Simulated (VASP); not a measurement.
# ZrWSe3 (P-3m1) in VASP: single point with PBE

Aim: the single point of ZrWSe3 with PBE.

Program: VASP 6.6.1. These are calculated values, not measurements. Logs are shortened: lines on timing, memory, paths and dates and some standing lists are left out, and cuts for length are marked.

**1. The cell of the first run**

The structure is trigonal, space group P-3m1 (No. 164). The conventional cell has a = 3.431 Å, b = 3.431 Å, c = 24.061 Å, α = 90.00°, β = 90.00°, γ = 120.00°. Zr (site symmetry 3m) has 3 Se at 2.62 Å and 9 Zr at 3.21 to 3.43 Å within 3.5 Å. W (site symmetry 3m) has 6 Se at 2.57 Å and 6 W at 3.43 Å within 3.5 Å. Se (site symmetry 3m) has 3 W at 2.57 Å and 7 Se at 3.28 to 3.43 Å within 3.5 Å. Within 3.5 Å of Se (site symmetry 3m) lie 3 W at 2.57 Å and 7 Se at 3.28 to 3.43 Å. Se (site symmetry 3m) has 3 Zr at 2.62 Å and 6 Se at 3.43 Å within 3.5 Å.

**2. Single point, PBE**

File INCAR:

```
  ALGO = Normal
  EDIFF = 1E-6
  ENCUT = 520
  GGA = PE
  ISIF = 2
  ISMEAR = 0
  LASPH = True
  LCHARG = True
  LELF = True
  LREAL = False
  LVHAR = True
  LWAVE = False
  NBANDS = 55
  NELM = 80
  PREC = Accurate
  SIGMA = 0.1
```

File KPOINTS:

```
k-points
0
Gamma
  12 12 2
```

File POSCAR:

```
ZrWSe3
1.0
    3.4305762291      0.0000000000      0.0000000000
   -1.7152881145      2.9709661640      0.0000000000
    0.0000000000      0.0000000000     24.0612132744
Zr W Se
2 2 6
Direct
    0.6666666667      0.3333333333      0.9474211862
    0.3333333333      0.6666666667      0.0525788138
    0.3333333333      0.6666666667      0.6531000037
    0.6666666667      0.3333333333      0.3468999963
    0.6666666667      0.3333333333      0.7211768226
    0.6666666667      0.3333333333      0.5849375602
    0.3333333333      0.6666666667      0.2788231774
    0.3333333333      0.6666666667      0.4150624398
    0.0000000000      0.0000000000      0.8759749785
    0.0000000000      0.0000000000      0.1240250215
```

Potentials or basis: VASP PAW PBE potentials, release 64 (Zr_sv, W_sv, Se).

On the command line:

```
$ cat potpaw_PBE.64/Zr_sv/POTCAR potpaw_PBE.64/W_sv/POTCAR potpaw_PBE.64/Se/POTCAR > POTCAR
$ mpirun -np 1 vasp_std > vasp.out
```

OUTCAR:

```text
EDIFF = 1E-6
   ENCUT = 520
   GGA = PE
   ISIF = 2
   ISMEAR = 0
   LASPH = True
   LREAL = False
   NELM = 80
   PREC = Accurate

 ion  position               nearest neighbor table
   1  0.667  0.333  0.947-   9 2.62   9 2.62   9 2.62   2 3.21   2 3.21   2 3.21
   2  0.333  0.667  0.053-  10 2.62  10 2.62  10 2.62   1 3.21   1 3.21   1 3.21
   3  0.333  0.667  0.653-   5 2.57   5 2.57   5 2.57   6 2.57   6 2.57   6 2.57
   4  0.667  0.333  0.347-   7 2.57   7 2.57   7 2.57   8 2.57   8 2.57   8 2.57
   5  0.667  0.333  0.721-   3 2.57   3 2.57   3 2.57
   6  0.667  0.333  0.585-   3 2.57   3 2.57   3 2.57
   7  0.333  0.667  0.279-   4 2.57   4 2.57   4 2.57
   8  0.333  0.667  0.415-   4 2.57   4 2.57   4 2.57
   9  0.000  0.000  0.876-   1 2.62   1 2.62   1 2.62
  10  0.000  0.000  0.124-   2 2.62   2 2.62   2 2.62

  LATTYP: Found a hexagonal cell.
 ALAT       =     3.4305762291
 C/A-ratio  =     7.0137526956

  Lattice vectors:

 A1 = (   3.4305762291,   0.0000000000,   0.0000000000)
 A2 = (  -1.7152881145,   2.9709661640,   0.0000000000)
 A3 = (   0.0000000000,   0.0000000000,  24.0612132744)

Analysis of symmetry for initial positions (statically):
=====================================================================
 Subroutine PRICEL returns:
 Original cell was already a primitive cell.

 Routine SETGRP: Setting up the symmetry group for a
 hexagonal supercell.

 Subroutine GETGRP returns: Found 12 space group operations
 (whereof 12 operations were pure point group operations)
 out of a pool of 24 trial point group operations.

The static configuration has the point symmetry D_3d.

Analysis of symmetry for dynamics (positions and initial velocities):
=====================================================================
 Subroutine PRICEL returns:
 Original cell was already a primitive cell.

 Routine SETGRP: Setting up the symmetry group for a
 hexagonal supercell.

 Subroutine GETGRP returns: Found 12 space group operations
 (whereof 12 operations were pure point group operations)
 out of a pool of 24 trial point group operations.

The dynamic configuration has the point symmetry D_3d.

 Subroutine INISYM returns: Found 12 space group operations
 (whereof 12 operations are pure point group operations),
 and found     1 'primitive' translations

----------------------------------------------------------------------------------------

                                     Primitive cell

  volume of cell :     245.2349

  direct lattice vectors                    reciprocal lattice vectors
     3.430576229  0.000000000  0.000000000     0.291496219  0.168295421  0.000000000
    -1.715288115  2.970966164  0.000000000     0.000000000  0.336590841  0.000000000
     0.000000000  0.000000000 24.061213274     0.000000000  0.000000000  0.041560664

  length of vectors
     3.430576229  3.430576229 24.061213274     0.336590841  0.336590841  0.041560664

  position of ions in fractional coordinates (direct lattice)
     0.666666667  0.333333333  0.947421186
     0.333333333  0.666666667  0.052578814
     0.333333333  0.666666667  0.653100004
     0.666666667  0.333333333  0.346899996
     0.666666667  0.333333333  0.721176823
     0.666666667  0.333333333  0.584937560
     0.333333333  0.666666667  0.278823177
     0.333333333  0.666666667  0.415062440
     0.000000000  0.000000000  0.875974978
     0.000000000  0.000000000  0.124025022

  ion indices of the primitive-cell ions
   primitive index   ion index
                 1           1
                 2           2
                 3           3
                 4           4
                 5           5
                 6           6
                 7           7
                 8           8
                 9           9
                10          10

----------------------------------------------------------------------------------------

 KPOINTS: k-points

Automatic generation of k-mesh.
 Grid dimensions read from file:
 generate k-points for:   12   12    2

 Generating k-lattice:

  Cartesian coordinates                     Fractional coordinates (reciprocal lattice)
     0.024291352  0.014024618  0.000000000     0.083333333  0.000000000  0.000000000
     0.000000000  0.028049237  0.000000000     0.000000000  0.083333333  0.000000000
     0.000000000  0.000000000  0.020780332     0.000000000  0.000000000  0.500000000

  Length of vectors
     0.028049237  0.028049237  0.020780332

  Shift w.r.t. Gamma in fractional coordinates (k-lattice)
     0.000000000  0.000000000  0.000000000

 Subroutine IBZKPT returns following result:
 ===========================================

 Found     38 irreducible k-points:

 Following reciprocal coordinates:
            Coordinates               Weight
  0.000000  0.000000  0.000000      1.000000
  0.083333  0.000000  0.000000      6.000000
  0.166667  0.000000  0.000000      6.000000
  0.250000 -0.000000  0.000000      6.000000
  0.333333  0.000000  0.000000      6.000000
  0.416667 -0.000000  0.000000      6.000000
[... 16 lines left out ...]
  0.250000 -0.000000  0.500000      6.000000
  0.333333  0.000000  0.500000      6.000000
 [... further k-points ...]
   k-points           NKPTS =     38   k-points in BZ     NKDIM =     38   number of bands    NBANDS=     55
   number of dos      NEDOS =    301   number of ions     NIONS =     10
   total plane-waves  NPLWV = 141120
   dimension x,y,z NGX =    28 NGY =   28 NGZ =  180
   dimension x,y,z NGXF=    56 NGYF=   56 NGZF=  360
   ions per type =               2   2   6
   NGX,Y,Z   is equivalent  to a cutoff of  13.57, 13.57, 12.44 a.u.
   NGXF,Y,Z  is equivalent  to a cutoff of  27.14, 27.14, 24.87 a.u.
 SYSTEM =  unknown system
   PREC   = accura    normal or accurate (medium, high low for compatibility)
   ISTART =      0    job   : 0-new  1-cont  2-samecut
   ICHARG =      2    charge: 1-file 2-atom 10-const
   ISPIN  =      1    spin polarized calculation?
   LNONCOLLINEAR =      F non collinear calculations
   LSORBIT =      F    spin-orbit coupling
   LASPH  =      T    aspherical Exc in radial PAW
   ENCUT  =  520.0 eV  38.22 Ry    6.18 a.u.   6.38  6.38 44.74*2*pi/ulx,y,z
   NELM   =     80;   NELMIN=  2; NELMDL= -5     # of ELM steps
   EDIFF  = 0.1E-05   stopping-criterion for ELM
   LREAL  =      F    real-space projection
   EDIFFG = 0.1E-04   stopping-criterion for IOM
   NSW    =      0    number of steps for IOM
   IBRION =     -1    ionic relax: 0-MD 1-quasi-New 2-CG
   NFREE  =      0    steps in history (QN), initial steepest desc. (CG)
   ISIF   =      2    stress and relaxation
   ISYM   =      2    0-nonsym 1-usesym 2-fastsym
   POTIM  = 0.5000    time-step for ionic-motion
   TEBEG  =    0.0;   TEEND  =   0.0 temperature during run
   PSTRESS=    0.0 pullay stress
   NELECT =      88.0000    total number of electrons
   NUPDOWN=      -1.0000    fix difference up-down
   EMIN   =  10.00;   EMAX   =-10.00  energy-range for DOS
   EFERMI =   0.00;   METHOD = LEGACY
   ISMEAR =     0;   SIGMA  =   0.10  broadening in eV -4-tet -1-fermi 0-gaus
   EFERMI_NEDOS =   21; number of points for ismear=-14 and -15
   IALGO  =     38    algorithm
   IMIX   =      4    mixing-type and parameters
     AMIX     =   0.40;   BMIX     =  1.00
     AMIX_MAG =   1.60;   BMIX_MAG =  1.00
  volume/ion in A,a.u.               =      24.52       165.49
  Fermi-wavevector in a.u.,A,eV,Ry     =   1.163344  2.198402 18.413718  1.353370
  Thomas-Fermi vector in A             =   2.299895
   LORBIT       =      0    0 simple, 1 ext, 2 COOP (PROOUT), +10 PAW based schemes
   GGA     = PE    functional components
   LHFCALC =     F    Hartree Fock is set to
   AEXX    =    0.0000 exact exchange contribution
   IVDW    =     0    specifies the selected vdW correction
   LEPSILON=     F    determine dielectric tensor
   LRPA    =     F    only Hartree local field effects (RPA)
 non-spin polarized calculation
 Gauss-broadening in eV      SIGMA  =   0.10
  energy-cutoff  :      520.00
  volume of cell :      245.23
 maximum number of plane-waves:      6660
 NGX is ok and might be reduce to    28

 number of electron      87.9999998 magnetization

 Free energy of the ion-electron system (eV)
  ---------------------------------------------------
  ext. energy  EPLUGINS =         0.00000000
  ---------------------------------------------------
  free energy    TOTEN  =       -70.22893477 eV

  energy without entropy =      -70.20999511  energy(sigma->0) =      -70.21946494

 E-fermi :   4.6724     XC(G=0):  -9.7032

 val. band max:        4.6403593268   @ k =   0.0833   0.0000   0.5000
 cond. band min:       4.6874600327   @ k =   0.0000   0.0000   0.5000
 fundamental gap:      0.0471007059
 Fermi energy:         4.6724039065

 k-point     1 :       0.0000    0.0000    0.0000
  band No.  band energies     occupation
      1     -69.7292      2.00000
      2     -69.7292      2.00000
      3     -43.7391      2.00000
      4     -43.6721      2.00000
      5     -33.8855      2.00000
      6     -33.8855      2.00000
[... 47 lines left out ...]
     54       7.3468      0.00000
     55       7.3585      0.00000

 k-point     2 :       0.0833    0.0000    0.0000
  band No.  band energies     occupation
      1     -69.7289      2.00000
      2     -69.7289      2.00000
      3     -43.7353      2.00000
      4     -43.6703      2.00000
      5     -33.8837      2.00000
      6     -33.8837      2.00000
[... 47 lines left out ...]
     54       7.2743      0.00000
     55       7.4043      0.00000
[... 1216 lines left out ...]
     54       7.6233      0.00000
     55       7.8788      0.00000

 k-point    24 :       0.3333    0.0000    0.5000
  band No.  band energies     occupation
      1     -69.7252      2.00000
      2     -69.7252      2.00000
      3     -43.6927      2.00000
      4     -43.6540      2.00000
      5     -33.9774      2.00000
      6     -33.9774      2.00000
[... 47 lines left out ...]
     54       8.2059      0.00000
     55       8.3476      0.00000

 [... further k-points ...]

------------------------ aborting loop because EDIFF is reached ----------------------------------------

  FORCE on cell =-STRESS in cart. coord.  units (eV):
  Direction    XX          YY          ZZ          XY          YZ          ZX
  --------------------------------------------------------------------------------------
  -------------------------------------------------------------------------------------
  Total        0.2252971      0.2252971      0.3110159      0.0000000      0.0000000     -0.0000000
  in kB        1.4719188      1.4719188      2.0319402      0.0000000      0.0000000     -0.0000000
  external PRESSURE =       1.6585926 kB  Pullay stress =       0.0000000 kB

 VOLUME and BASIS-vectors are now :
 -----------------------------------------------------------------------------
  energy-cutoff  :      520.00
  volume of cell :      245.23
      direct lattice vectors                 reciprocal lattice vectors
     3.430576229  0.000000000  0.000000000     0.291496219  0.168295421  0.000000000
    -1.715288115  2.970966164  0.000000000     0.000000000  0.336590841  0.000000000
     0.000000000  0.000000000 24.061213274     0.000000000  0.000000000  0.041560664

 POSITION                                       TOTAL-FORCE (eV/Angst)
 -----------------------------------------------------------------------------------
      1.71529      0.99032     22.79610         0.000000     -0.000000      0.019054
     -0.00000      1.98064      1.26511        -0.000000      0.000000     -0.019054
     -0.00000      1.98064     15.71438        -0.000000     -0.000000      0.000575
      1.71529      0.99032      8.34683         0.000000      0.000000     -0.000575
      1.71529      0.99032     17.35239        -0.000000     -0.000000      0.038825
      1.71529      0.99032     14.07431        -0.000000     -0.000000     -0.038506
     -0.00000      1.98064      6.70882        -0.000000      0.000000     -0.038825
     -0.00000      1.98064      9.98691        -0.000000      0.000000      0.038506
      0.00000      0.00000     21.07702         0.000000      0.000000     -0.022905
      0.00000      0.00000      2.98419        -0.000000     -0.000000      0.022905
 -----------------------------------------------------------------------------------
    total drift:                                0.000000     -0.000000      0.000000

  FREE ENERGIE OF THE ION-ELECTRON SYSTEM (eV)
  ---------------------------------------------------
  free  energy   TOTEN  =       -70.2289347739 eV

  energy  without entropy=      -70.2099951118  energy(sigma->0) =      -70.21946494
```

Wall time 14 min (1 thread of Intel Xeon Platinum 8559C (Emerald Rapids), shared host); peak memory 0.65 GiB.

What came out:

```yaml
Free_energy: -70.2289 eV
Pressure: 0.2 GPa
Largest_force: 0.039 eV/Å
Band_gap_on_the_k_mesh: zero (bands 44 and 45 overlap by 0.64 eV)
```

Forces in eV/Å, atoms in the order of the input:
```
Zr   0.000  0.000  0.019
Zr   0.000  0.000 -0.019
W    0.000  0.000  0.001
W    0.000  0.000 -0.001
Se   0.000  0.000  0.039
Se   0.000  0.000 -0.039
Se   0.000  0.000 -0.039
Se   0.000  0.000  0.039
Se   0.000  0.000 -0.023
Se   0.000  0.000  0.023
```

Levels at points of the mesh, in eV from the Fermi level:
```csv
k point,band 41,band 42,band 43,band 44,band 45,band 46,band 47,band 48
"(0.00, 0.00, 0.00)",-0.63,-0.13,-0.11,0.44,1.67,1.76,1.76,2.43
"(0.50, 0.00, 0.00)",-1.08,-1.06,-0.75,-0.15,0.32,0.77,1.76,1.76
"(0.00, 0.00, 0.50)",-0.52,-0.37,0.02,0.43,1.67,1.76,1.76,2.43
"(0.50, 0.00, 0.50)",-1.07,-1.06,-0.75,-0.15,0.32,0.77,1.76,1.76
```

Caveat: spin-orbit coupling is left out, which moves the levels of the heavy elements; this functional lacks dispersion, which binds layers or chains, so the pressure and a relaxed spacing across them are unreliable.

The gap in the log of VASP goes by the Fermi energy; the results here count the filled bands.